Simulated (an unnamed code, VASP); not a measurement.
## One calculation of La, two programs

```
La
1.0
     3.59962    0.00000    0.00000
    -1.79981    3.11736    0.00000
     0.00000    0.00000   11.55244
La
4
Cartesian
  -1.7998 3.1174 0.0000
  1.7998 3.1174 5.7762
  0.0000 2.0782 8.6643
  1.7998 1.0391 2.8881
```

Alike in both runs: task single point; functional LDA; k mesh 10 × 10 × 3; occupations methfessel-paxton of order 1, width 0.1 eV; no spin polarisation.

|  | VASP | unnamed code |
| --- | --- | --- |
| version | VASP 6.6.1 | unnamed code |
| potentials or method | VASP PAW LDA potentials, release 64 (La) | plane waves (420 eV) with PAW, scalar-relativistic |
| plane-wave cutoff (eV) | 520 | 420 |
| valence electrons in the cell | 44 | 44 |

|  | VASP | unnamed code | unnamed code less VASP |
| --- | --- | --- | --- |
| pressure (GPa) | -0.2 | -0.1 | +0.10 |
| traceless stress, the component that is largest in VASP (GPa) | -0.23 | -0.22 | +0.008 |

The unnamed code warns that its potentials were made for another functional, while VASP's fit it. LDA's correlation is that of Perdew and Zunger in VASP and of Perdew and Wang (1992) in the unnamed code.

Spin-orbit coupling is off throughout.

Cost of the runs:

- unnamed code: 3.3 s of wall time on 2 threads of an Arm Neoverse V1, started by `dft run input.yaml --threads 2 --pin off --max-ram 5120MiB --backend cpu --events-out ev --progress --plain --runs-dir out`.

Each run was timed once on a shared host, so it is rough. A run may also have computed things that aren't shown. The unnamed code was a development build. These times show the scale of the cost.
